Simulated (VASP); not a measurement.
# ErC (Pm-3m) in VASP: single point with PBE

Aim: the single point of ErC with PBE.

All numbers are computed with VASP 6.6.1; they aren't measurements. Logs are shortened: lines on timing, memory, paths and dates and some standing lists are left out, and cuts for length are marked.

### Step 1. The cell of the first run

It takes space group Pm-3m (No. 221, cubic). Conventional cell: a = 2.964 Å, b = 2.964 Å, c = 2.964 Å, α = 90.00°, β = 90.00°, γ = 90.00°. Within 3.4 Å of Er (site symmetry m-3m) lie 8 C at 2.57 Å and 6 Er at 2.96 Å. C (site symmetry m-3m) has 8 Er at 2.57 Å and 6 C at 2.96 Å within 3.4 Å.

### Step 2. Single point, PBE, collinear spin, ferromagnetic start

The input, INCAR:

```
SYSTEM = ErC
PREC = Accurate
ENCUT = 520
EDIFF = 1E-6
ISMEAR = 0
SIGMA = 0.05
LREAL = .FALSE.
LASPH = .TRUE.
NELM = 150
ALGO = Normal
ISIF = 2
LWAVE = .FALSE.
LCHARG = .TRUE.
ISPIN = 2
MAGMOM = 3 0
LORBIT = 11
LMAXMIX = 6
GGA = PE
LELF = .TRUE.
LVHAR = .TRUE.
NBANDS = 24
```

The input, KPOINTS:

```
Automatic mesh
0
G
  12 12 12
  0 0 0
```

The input, POSCAR:

```
ErC
1.0
    2.9643356751      0.0000000000      0.0000000000
    0.0000000000      2.9643356751      0.0000000000
    0.0000000000      0.0000000000      2.9643356751
Er C
1 1
Direct
    0.0000000000      0.0000000000      0.0000000000
    0.5000000000      0.5000000000      0.5000000000
```

Potentials or basis: VASP PAW PBE potentials, release 64 (Er, C).

Run with:

```console
> cat potpaw_PBE.64/Er/POTCAR potpaw_PBE.64/C/POTCAR > POTCAR
> mpirun -np 1 vasp_std > vasp.out
```

OUTCAR:

```text
SYSTEM = ErC
   PREC = Accurate
   ENCUT = 520
   EDIFF = 1E-6
   ISMEAR = 0
   LREAL = .FALSE.
   LASPH = .TRUE.
   NELM = 150
   ISIF = 2
   ISPIN = 2
   LORBIT = 11
   GGA = PE

 ion  position               nearest neighbor table
   1  0.000  0.000  0.000-   2 2.57   2 2.57   2 2.57   2 2.57   2 2.57   2 2.57   2 2.57   2 2.57

   2  0.500  0.500  0.500-   1 2.57   1 2.57   1 2.57   1 2.57   1 2.57   1 2.57   1 2.57   1 2.57

  LATTYP: Found a simple cubic cell.
 ALAT       =     2.9643356751

  Lattice vectors:

 A1 = (   2.9643356751,   0.0000000000,   0.0000000000)
 A2 = (   0.0000000000,   2.9643356751,   0.0000000000)
 A3 = (   0.0000000000,   0.0000000000,   2.9643356751)

Analysis of symmetry for initial positions (statically):
=====================================================================
 Subroutine PRICEL returns:
 Original cell was already a primitive cell.

 Routine SETGRP: Setting up the symmetry group for a
 simple cubic supercell.

 Subroutine GETGRP returns: Found 48 space group operations
 (whereof 48 operations were pure point group operations)
 out of a pool of 48 trial point group operations.

The static configuration has the point symmetry O_h .

Analysis of symmetry for dynamics (positions and initial velocities):
=====================================================================
 Subroutine PRICEL returns:
 Original cell was already a primitive cell.

 Routine SETGRP: Setting up the symmetry group for a
 simple cubic supercell.

 Subroutine GETGRP returns: Found 48 space group operations
 (whereof 48 operations were pure point group operations)
 out of a pool of 48 trial point group operations.

The dynamic configuration has the point symmetry O_h .

Analysis of structural, dynamic, and magnetic symmetry:
=====================================================================
 Subroutine PRICEL returns:
 Original cell was already a primitive cell.

 Routine SETGRP: Setting up the symmetry group for a
 simple cubic supercell.

 Subroutine GETGRP returns: Found 48 space group operations
 (whereof 48 operations were pure point group operations)
 out of a pool of 48 trial point group operations.

The overall configuration has the point symmetry O_h .

 Subroutine INISYM returns: Found 48 space group operations
 (whereof 48 operations are pure point group operations),
 and found     1 'primitive' translations

[... 111 lines left out ...]
   IALGO  =     38    algorithm
   IMIX   =      4    mixing-type and parameters
     AMIX     =   0.40;   BMIX     =  1.00
     AMIX_MAG =   1.60;   BMIX_MAG =  1.00
  volume/ion in A,a.u.               =      13.02        87.89
  Fermi-wavevector in a.u.,A,eV,Ry     =   1.636083  3.091748 36.419617  2.676766
  Thomas-Fermi vector in A             =   2.727448
   LORBIT       =     11    0 simple, 1 ext, 2 COOP (PROOUT), +10 PAW based schemes
   GGA     = PE    functional components
   LHFCALC =     F    Hartree Fock is set to
   AEXX    =    0.0000 exact exchange contribution
   IVDW    =     0    specifies the selected vdW correction
   LEPSILON=     F    determine dielectric tensor
   LRPA    =     F    only Hartree local field effects (RPA)
 spin polarized calculation
 Gauss-broadening in eV      SIGMA  =   0.05
  energy-cutoff  :      520.00
  volume of cell :       26.05
 maximum number of plane-waves:       739
 NGX is ok and might be reduce to    24
   NGX = 11   NGY = 11   NGZ = 11

 number of electron      26.0000026 magnetization       2.7534261

 Free energy of the ion-electron system (eV)
  ---------------------------------------------------
  ext. energy  EPLUGINS =         0.00000000
  ---------------------------------------------------
  free energy    TOTEN  =       -13.08583698 eV

  energy without entropy =      -13.07430769  energy(sigma->0) =      -13.08007233

 E-fermi :   4.9848     XC(G=0): -12.6934

 val. band max:        4.9847240680   @ k =   0.4167   0.3333   0.2500
 cond. band min:       4.9850554848   @ k =   0.2500   0.1667   0.0833
 fundamental gap:      0.0003314168
 Fermi energy:         4.9848196401

 spin component 1

 k-point     1 :       0.0000    0.0000    0.0000
  band No.  band energies     occupation
      1     -44.3682      1.00000
      2     -17.7175      1.00000
      3     -17.7175      1.00000
      4     -17.7175      1.00000
      5      -6.9018      1.00000
      6       1.8826      1.00000
[... 637 lines left out ...]
     23      21.8291      0.00000
     24      23.2317      0.00000

 [... further k-points ...]

 spin component 2

 k-point     1 :       0.0000    0.0000    0.0000
  band No.  band energies     occupation
      1     -43.2448      1.00000
      2     -16.9002      1.00000
      3     -16.9002      1.00000
      4     -16.9002      1.00000
      5      -6.6939      1.00000
      6       3.8733      1.00000
[... 637 lines left out ...]
     23      22.1539      0.00000
     24      23.5368      0.00000

 [... further k-points ...]
[... 5 lines left out ...]
  --------------------------------------------------------------------------------------
  -------------------------------------------------------------------------------------
  Total        2.0095959      2.0095959      2.0095959     -0.0000000      0.0000000     -0.0000000
  in kB      123.6053257    123.6053257    123.6053257     -0.0000000      0.0000000     -0.0000000
  external PRESSURE =     123.6053257 kB  Pullay stress =       0.0000000 kB

 VOLUME and BASIS-vectors are now :
 -----------------------------------------------------------------------------
  energy-cutoff  :      520.00
  volume of cell :       26.05
      direct lattice vectors                 reciprocal lattice vectors
     2.964335675  0.000000000  0.000000000     0.337343712  0.000000000  0.000000000
     0.000000000  2.964335675  0.000000000     0.000000000  0.337343712  0.000000000
     0.000000000  0.000000000  2.964335675     0.000000000  0.000000000  0.337343712

 POSITION                                       TOTAL-FORCE (eV/Angst)
 -----------------------------------------------------------------------------------
      0.00000      0.00000      0.00000         0.000000      0.000000      0.000000
      1.48217      1.48217      1.48217         0.000000      0.000000      0.000000
 -----------------------------------------------------------------------------------
    total drift:                                0.000000      0.000000      0.000000

  FREE ENERGIE OF THE ION-ELECTRON SYSTEM (eV)
  ---------------------------------------------------
  free  energy   TOTEN  =       -13.0858369759 eV

  energy  without entropy=      -13.0743076930  energy(sigma->0) =      -13.08007233

 total charge

# of ion       s       p       d       f       tot
--------------------------------------------------
    1        2.101   5.832   0.626  11.225  19.783
    2        0.913   1.344   0.000   0.000   2.257
--------------------------------------------------
tot          3.014   7.176   0.626  11.225  22.040

 magnetization (x)

# of ion       s       p       d       f       tot
--------------------------------------------------
    1        0.002  -0.013   0.041   2.544   2.574
    2        0.005   0.080   0.000   0.000   0.085
--------------------------------------------------
tot          0.007   0.067   0.041   2.544   2.659
```

stdout:

```text
POSCAR found type information on POSCAR ErC
 POSCAR found :  2 types and       2 ions
 scaLAPACK will be used
 LDA part: xc-table for (Slater+PW92), standard interpolation
 POSCAR, INCAR and KPOINTS ok, starting setup
 FFT: planning ... GRIDC
 FFT: planning ... GRID_SOFT
 FFT: planning ... GRID
 WAVECAR not read
 entering main loop
```

Wall time 6.7 min (1 thread of Oxide Virtual Turin-like, shared host); peak memory 0.19 GiB.

Results:

```
Free energy                                           : -13.0858 eV
Pressure                                              : 12.4 GPa
Net moment                                            : 2.75 μB per cell
Site moments                                          : Er +2.57; C +0.09 μB
Valence electrons inside the program's atomic spheres : Er 19.78; C 2.26
```

Levels at points of the mesh, in eV from the Fermi level:
Spin up:
| k point | band 12 | band 13 | band 14 | band 15 | band 16 | band 17 |
| --- | --- | --- | --- | --- | --- | --- |
| (0.00, 0.00, 0.00) | -2.31 | -0.28 | -0.28 | 1.29 | 1.29 | 1.29 |
| (0.50, 0.00, 0.00) | -2.13 | -2.13 | -0.63 | -0.63 | 1.11 | 8.16 |
| (0.50, 0.50, 0.00) | -2.07 | -1.46 | -1.46 | 0.87 | 1.85 | 4.89 |
| (0.50, 0.50, 0.50) | -2.27 | -2.27 | -2.27 | -2.07 | 10.32 | 10.32 |
Spin down:
```tsv
k point	band 8	band 9	band 10	band 11	band 12	band 13	band 14	band 15	band 16	band 17
(0.00, 0.00, 0.00)	-1.11	-1.11	-0.13	-0.13	-0.08	-0.08	-0.08	1.69	1.69	1.69
(0.50, 0.00, 0.00)	-0.94	-0.73	-0.73	-0.41	-0.41	-0.30	0.05	0.05	1.29	8.44
(0.50, 0.50, 0.00)	-1.55	-0.80	-0.80	-0.63	0.16	0.31	0.31	1.06	2.18	5.22
(0.50, 0.50, 0.50)	-4.65	-0.89	-0.87	-0.87	-0.87	0.13	0.13	0.13	10.71	10.71
```

Caveat: the magnetic or orbital state may not be the lowest; spin-orbit coupling is left out, which moves the levels of the heavy elements; without U or exact exchange the f levels are misplaced, which can close gaps and shift moments and volumes. The state reached can hang on the start; a lower one may exist.
